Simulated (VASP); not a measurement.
Runs of VASP 6.6.1 on Cr3BRh. The structure is that of space group Pm-3m (No. 221), or close to it. The cells are those of the table. 

```tsv
task	level	cell	k mesh	cutoff (eV)	gap on the mesh (eV)	pressure (GPa)
single point	PBE	a = 3.875 Å, 5 atoms	6 × 6 × 6	520	none	0.2
single point	r2SCAN	a = 3.877 Å, 5 atoms	10 × 10 × 10	520	none	(a)
relaxation of cell and atoms	PBE	relaxed from a = 3.877 Å, 5 atoms	10 × 10 × 10	600	none	-0.1
relaxation of cell and atoms	PBE	relaxed from a = 3.821 Å, 5 atoms	6 × 6 × 6	600	none	-0.1
```

Alike in all rows: potentials or basis VASP PAW PBE potentials, release 64 (Rh_pv, B, Cr_pv); no spin polarisation; smearing gaussian 0.1 eV.

Question: Estimate the missing entries.

Answer: (a) -4.6.

Caveats: the run has no spin polarisation; the cell stands under tension (at least some runs); the PAW data sets were made with another functional, which shifts forces and pressure a little (at least some runs); the relaxation stopped at its first step, so nothing moved (at least some runs).

A k mesh can miss the band edges, and the runs leave out spin-orbit coupling on Rh.

A gap of «none» marks levels without a gap at the run's occupations.

Wall time of the runs with 5 atoms in the input: PBE single point, 33 s; PBE cell relaxation (2 runs), 60 to 74 s each; r2SCAN single point, 3.9 min. They ran on one MPI rank of Intel Xeon 6975P-C (Granite Rapids). Launch command: `mpirun -np 1 vasp_std > vasp.out`. Each time covers all that its run computed. The hosts were shared, so the times are rough.
